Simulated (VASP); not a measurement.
# WSeS in VASP: single point with LDA

Aim: the single point of WSeS with LDA.

Everything below comes from runs of VASP 6.6.1. Logs are shortened: lines on timing, memory, paths and dates and some standing lists are left out, and cuts for length are marked.

**1. The cell of the first run**

The cell holds a sheet with vacuum, 3 atoms: a = 3.186 Å, b = 3.186 Å, c = 30.200 Å, α = 90.00°, β = 90.00°, γ = 120.00°.

**2. Single point, LDA**

INCAR

```
PREC = Accurate
ENCUT = 400
EDIFF = 1E-6
ISMEAR = 0
SIGMA = 0.03
LREAL = False
LASPH = True
NELM = 120
ALGO = Normal
ISIF = 2
LWAVE = False
LCHARG = False
LDIPOL = True
IDIPOL = 3
DIPOL = 0.5 0.5 0.284
NBANDS = 20
GGA_COMPAT = False
NELMDL = -8
```

KPOINTS

```
regular mesh
0
Gamma
  12 12 1
```

POSCAR

```
WSeS
1.0
    3.1856141594      0.0000000000      0.0000000000
   -1.5928070797      2.7588227887      0.0000000000
    0.0000000000      0.0000000000     30.1999999990
S W Se
1 1 1
Direct
    0.6666666667      0.3333333333      0.2315418581
    0.3333333333      0.6666666667      0.2821058819
    0.6666666667      0.3333333333      0.3383390150
```

Potentials or basis: VASP PAW LDA potentials, release 64 (S, W_sv, Se).

Started as:

```sh
$ cat potpaw_LDA.64/S/POTCAR potpaw_LDA.64/W_sv/POTCAR potpaw_LDA.64/Se/POTCAR > POTCAR
$ mpirun -np 1 vasp_std > vasp.out
```

OUTCAR:

```text
PREC = Accurate
   ENCUT = 400
   EDIFF = 1E-6
   ISMEAR = 0
   LREAL = False
   LASPH = True
   NELM = 120
   ISIF = 2
   NELMDL = -8

 ion  position               nearest neighbor table
   1  0.667  0.333  0.232-   2 2.39   2 2.39   2 2.39
   2  0.333  0.667  0.282-   1 2.39   1 2.39   1 2.39   3 2.50   3 2.50   3 2.50
   3  0.667  0.333  0.338-   2 2.50   2 2.50   2 2.50

  LATTYP: Found a hexagonal cell.
 ALAT       =     3.1856141594
 C/A-ratio  =     9.4801185856

  Lattice vectors:

 A1 = (   3.1856141594,   0.0000000000,   0.0000000000)
 A2 = (  -1.5928070797,   2.7588227887,   0.0000000000)
 A3 = (   0.0000000000,   0.0000000000,  30.1999999990)

Analysis of symmetry for initial positions (statically):
=====================================================================
 Subroutine PRICEL returns:
 Original cell was already a primitive cell.

 Routine SETGRP: Setting up the symmetry group for a
 hexagonal supercell.

 Subroutine GETGRP returns: Found  6 space group operations
 (whereof  6 operations were pure point group operations)
 out of a pool of 24 trial point group operations.

The static configuration has the point symmetry C_3v.

Analysis of symmetry for dynamics (positions and initial velocities):
=====================================================================
 Subroutine PRICEL returns:
 Original cell was already a primitive cell.

 Routine SETGRP: Setting up the symmetry group for a
 hexagonal supercell.

 Subroutine GETGRP returns: Found  6 space group operations
 (whereof  6 operations were pure point group operations)
 out of a pool of 24 trial point group operations.

The dynamic configuration has the point symmetry C_3v.

 Subroutine INISYM returns: Found  6 space group operations
 (whereof  6 operations are pure point group operations),
 and found     1 'primitive' translations

----------------------------------------------------------------------------------------

                                     Primitive cell

  volume of cell :     265.4141

  direct lattice vectors                    reciprocal lattice vectors
     3.185614159  0.000000000  0.000000000     0.313911211  0.181236722  0.000000000
    -1.592807080  2.758822789  0.000000000     0.000000000  0.362473445  0.000000000
     0.000000000  0.000000000 30.199999999     0.000000000  0.000000000  0.033112583

  length of vectors
     3.185614159  3.185614159 30.199999999     0.362473445  0.362473445  0.033112583

  position of ions in fractional coordinates (direct lattice)
     0.666666667  0.333333333  0.231541858
     0.333333333  0.666666667  0.282105882
     0.666666667  0.333333333  0.338339015

  ion indices of the primitive-cell ions
   primitive index   ion index
                 1           1
                 2           2
                 3           3

----------------------------------------------------------------------------------------

 KPOINTS: regular mesh

Automatic generation of k-mesh.
 Grid dimensions read from file:
 generate k-points for:   12   12    1

 Generating k-lattice:

  Cartesian coordinates                     Fractional coordinates (reciprocal lattice)
     0.026159268  0.015103060  0.000000000     0.083333333  0.000000000  0.000000000
     0.000000000  0.030206120  0.000000000     0.000000000  0.083333333  0.000000000
     0.000000000  0.000000000  0.033112583     0.000000000  0.000000000  1.000000000

  Length of vectors
     0.030206120  0.030206120  0.033112583

  Shift w.r.t. Gamma in fractional coordinates (k-lattice)
     0.000000000  0.000000000  0.000000000

 Subroutine IBZKPT returns following result:
 ===========================================

 Found     19 irreducible k-points:

 Following reciprocal coordinates:
            Coordinates               Weight
  0.000000  0.000000  0.000000      1.000000
  0.083333  0.000000  0.000000      6.000000
  0.166667  0.000000  0.000000      6.000000
  0.250000  0.000000  0.000000      6.000000
  0.333333  0.000000  0.000000      6.000000
  0.416667  0.000000  0.000000      6.000000
[... 11 lines left out ...]
  0.333333  0.250000  0.000000     12.000000
  0.333333  0.333333  0.000000      2.000000
   k-points           NKPTS =     19   k-points in BZ     NKDIM =     19   number of bands    NBANDS=     20
   number of dos      NEDOS =    301   number of ions     NIONS =      3
   total plane-waves  NPLWV = 115200
   dimension x,y,z NGX =    24 NGY =   24 NGZ =  200
   dimension x,y,z NGXF=    48 NGYF=   48 NGZF=  400
   ions per type =               1   1   1
   NGX,Y,Z   is equivalent  to a cutoff of  12.52, 12.52, 11.01 a.u.
   NGXF,Y,Z  is equivalent  to a cutoff of  25.05, 25.05, 22.02 a.u.
 SYSTEM =  unknown system
   PREC   = accura    normal or accurate (medium, high low for compatibility)
   ISTART =      0    job   : 0-new  1-cont  2-samecut
   ICHARG =      2    charge: 1-file 2-atom 10-const
   ISPIN  =      1    spin polarized calculation?
   LNONCOLLINEAR =      F non collinear calculations
   LSORBIT =      F    spin-orbit coupling
   LASPH  =      T    aspherical Exc in radial PAW
   ENCUT  =  400.0 eV  29.40 Ry    5.42 a.u.   5.19  5.19 49.25*2*pi/ulx,y,z
   NELM   =    120;   NELMIN=  2; NELMDL= -8     # of ELM steps
   EDIFF  = 0.1E-05   stopping-criterion for ELM
   LREAL  =      F    real-space projection
   EDIFFG = 0.1E-04   stopping-criterion for IOM
   NSW    =      0    number of steps for IOM
   IBRION =     -1    ionic relax: 0-MD 1-quasi-New 2-CG
   NFREE  =      0    steps in history (QN), initial steepest desc. (CG)
   ISIF   =      2    stress and relaxation
   ISYM   =      2    0-nonsym 1-usesym 2-fastsym
   POTIM  = 0.5000    time-step for ionic-motion
   TEBEG  =    0.0;   TEEND  =   0.0 temperature during run
   PSTRESS=    0.0 pullay stress
   NELECT =      26.0000    total number of electrons
   NUPDOWN=      -1.0000    fix difference up-down
   EMIN   =  10.00;   EMAX   =-10.00  energy-range for DOS
   EFERMI =   0.00;   METHOD = LEGACY
   ISMEAR =     0;   SIGMA  =   0.03  broadening in eV -4-tet -1-fermi 0-gaus
   EFERMI_NEDOS =   21; number of points for ismear=-14 and -15
   IALGO  =     38    algorithm
   IMIX   =      4    mixing-type and parameters
     AMIX     =   0.40;   BMIX     =  1.00
     AMIX_MAG =   1.60;   BMIX_MAG =  1.00
  volume/ion in A,a.u.               =      88.47       597.03
  Fermi-wavevector in a.u.,A,eV,Ry     =   0.754672  1.426122  7.748914  0.569529
  Thomas-Fermi vector in A             =   1.852392
   LORBIT       =      0    0 simple, 1 ext, 2 COOP (PROOUT), +10 PAW based schemes
   GGA     = CA    functional components
   LHFCALC =     F    Hartree Fock is set to
   AEXX    =    0.0000 exact exchange contribution
   IVDW    =     0    specifies the selected vdW correction
   LEPSILON=     F    determine dielectric tensor
   LRPA    =     F    only Hartree local field effects (RPA)
 non-spin polarized calculation
 Gauss-broadening in eV      SIGMA  =   0.03
  energy-cutoff  :      400.00
  volume of cell :      265.41
 maximum number of plane-waves:      4859
 NGX is ok and might be reduce to    24

 number of electron      25.9999999 magnetization

 dipolmoment           0.000000      0.000000     -0.032749 electrons x Angstroem

 Free energy of the ion-electron system (eV)
  ---------------------------------------------------
  ext. energy  EPLUGINS =         0.00000000
  ---------------------------------------------------
  free energy    TOTEN  =       -25.10998370 eV

  energy without entropy =      -25.10998370  energy(sigma->0) =      -25.10998370

 E-fermi :  -2.8089     XC(G=0):  -2.7162

 val. band max:       -3.1243457555   @ k =   0.3333   0.3333   0.0000
 cond. band min:      -1.2890486699   @ k =   0.1667   0.1667   0.0000
 fundamental gap:      1.8352970856
 Fermi energy:        -2.8088835439

 k-point     1 :       0.0000    0.0000    0.0000
  band No.  band energies     occupation
      1     -76.5523      2.00000
      2     -41.1115      2.00000
      3     -40.9087      2.00000
      4     -40.9087      2.00000
      5     -18.0984      2.00000
      6     -16.4641      2.00000
[... 12 lines left out ...]
     19       2.2696      0.00000
     20       2.4484      0.00000

 k-point     2 :       0.0833    0.0000    0.0000
  band No.  band energies     occupation
      1     -76.5511      2.00000
      2     -41.1072      2.00000
      3     -40.9320      2.00000
      4     -40.9141      2.00000
      5     -17.9812      2.00000
      6     -16.4120      2.00000
[... 12 lines left out ...]
     19       2.5047      0.00000
     20       2.5996      0.00000

 k-point     3 :       0.1667    0.0000    0.0000
  band No.  band energies     occupation
      1     -76.5479      2.00000
      2     -41.0953      2.00000
      3     -40.9953      2.00000
      4     -40.9288      2.00000
      5     -17.6456      2.00000
      6     -16.2639      2.00000
[... 12 lines left out ...]
     19       2.9487      0.00000
     20       3.0135      0.00000

 k-point     4 :       0.2500    0.0000    0.0000
  band No.  band energies     occupation
      1     -76.5436      2.00000
      2     -41.0808      2.00000
      3     -41.0787      2.00000
      4     -40.9489      2.00000
      5     -17.1414      2.00000
      6     -16.0450      2.00000
[... 314 lines left out ...]
 k-point    18 :       0.3333    0.2500    0.0000
  band No.  band energies     occupation
      1     -76.5334      2.00000
      2     -41.1891      2.00000
      3     -41.0871      2.00000
      4     -41.0403      2.00000
      5     -15.6320      2.00000
      6     -15.3601      2.00000
[... 12 lines left out ...]
     19       4.5100      0.00000
     20       5.7519      0.00000

 k-point    19 :       0.3333    0.3333    0.0000
  band No.  band energies     occupation
      1     -76.5328      2.00000
      2     -41.1625      2.00000
      3     -41.1280      2.00000
      4     -41.0381      2.00000
      5     -15.5382      2.00000
      6     -15.3008      2.00000
[... 12 lines left out ...]
     19       3.8612      0.00000
     20       6.0040      0.00000

------------------------ aborting loop because EDIFF is reached ----------------------------------------

 vacuum level on the upper side and lower side of the slab       (xc-potential included)        -0.338         0.323

  FORCE on cell =-STRESS in cart. coord.  units (eV):
  Direction    XX          YY          ZZ          XY          YZ          ZX
  --------------------------------------------------------------------------------------
  -------------------------------------------------------------------------------------
  Total        0.1888691      0.1888691      0.2295988     -0.0000000      0.0000000      0.0000000
  in kB        1.1401119      1.1401119      1.3859778     -0.0000000      0.0000000      0.0000000
  external PRESSURE =       1.2220672 kB  Pullay stress =       0.0000000 kB

 VOLUME and BASIS-vectors are now :
 -----------------------------------------------------------------------------
  energy-cutoff  :      400.00
  volume of cell :      265.41
      direct lattice vectors                 reciprocal lattice vectors
     3.185614159  0.000000000  0.000000000     0.313911211  0.181236722  0.000000000
    -1.592807080  2.758822789  0.000000000     0.000000000  0.362473445  0.000000000
     0.000000000  0.000000000 30.199999999     0.000000000  0.000000000  0.033112583

 POSITION                                       TOTAL-FORCE (eV/Angst)
 -----------------------------------------------------------------------------------
      1.59281      0.91961      6.99256         0.000000     -0.000000     -0.047814
     -0.00000      1.83922      8.51960        -0.000000      0.000000     -0.059778
      1.59281      0.91961     10.21784         0.000000      0.000000      0.107592
 -----------------------------------------------------------------------------------
    total drift:                               -0.000000      0.000000     -0.000258

  FREE ENERGIE OF THE ION-ELECTRON SYSTEM (eV)
  ---------------------------------------------------
  free  energy   TOTEN  =       -25.1099837018 eV

  energy  without entropy=      -25.1099837018  energy(sigma->0) =      -25.10998370

 vacuum level on the upper side and lower side of the slab         2.210         2.885
```

Wall time 3.8 min (1 thread of Intel Xeon (Emerald Rapids), shared host); peak memory 0.3 GiB.

Results:

- Free energy: -25.1100 eV
- Largest force: 0.108 eV/Å
- Band gap on the k mesh: 1.84 eV (least direct gap 1.89 eV)

Forces on the atoms (eV/Å):
```
S    0.000  0.000 -0.048
W    0.000  0.000 -0.060
Se   0.000  0.000  0.108
```

Caveat: spin-orbit coupling is left out, which moves the levels of the heavy elements.
